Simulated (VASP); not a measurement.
Crystal: NaI.

```
CELL_PARAMETERS angstrom
4.50465 0.00000 0.00000
-2.25232 3.90114 0.00000
0.00000 0.00000 7.67570
ATOMIC_POSITIONS crystal
Na 0.00000 0.00000 0.00000
Na 0.00000 0.00000 0.50000
I 0.33333 0.66667 0.25000
I 0.66667 0.33333 0.75000
```

Base run:

* Program: VASP 6.6.1
* Functional: r2SCAN
* Potentials or basis: VASP PAW PBE potentials, release 64 (Na_pv, I)
* Cutoff: 520 eV
* k mesh: 6 × 6 × 4
* Occupations: gaussian, width 0.01 eV
* Spin: no spin polarisation

Its results: band gap on the k mesh 4.36 eV; pressure -0.1 GPa.

Q: The run is repeated on the same cell with these changes: functional from r2SCAN to PBE. What comes out?

A: Band gap on the k mesh 3.56 eV; pressure 0.5 GPa.

Caveats: spin-orbit coupling is left out, which moves the levels of the heavy elements; the PAW data sets were made with another functional, which shifts forces and pressure a little (at least some runs).

A k mesh can miss the band edges.

Wall time of the runs with 4 atoms in the input: PBE single point, 26 s; r2SCAN single point, 1.7 min. They ran on one MPI rank of Intel Xeon 6975P-C (Granite Rapids). Launch command: `mpirun -np 1 vasp_std > vasp.out`. This isn't a like-for-like benchmark. The hosts were shared with other jobs.
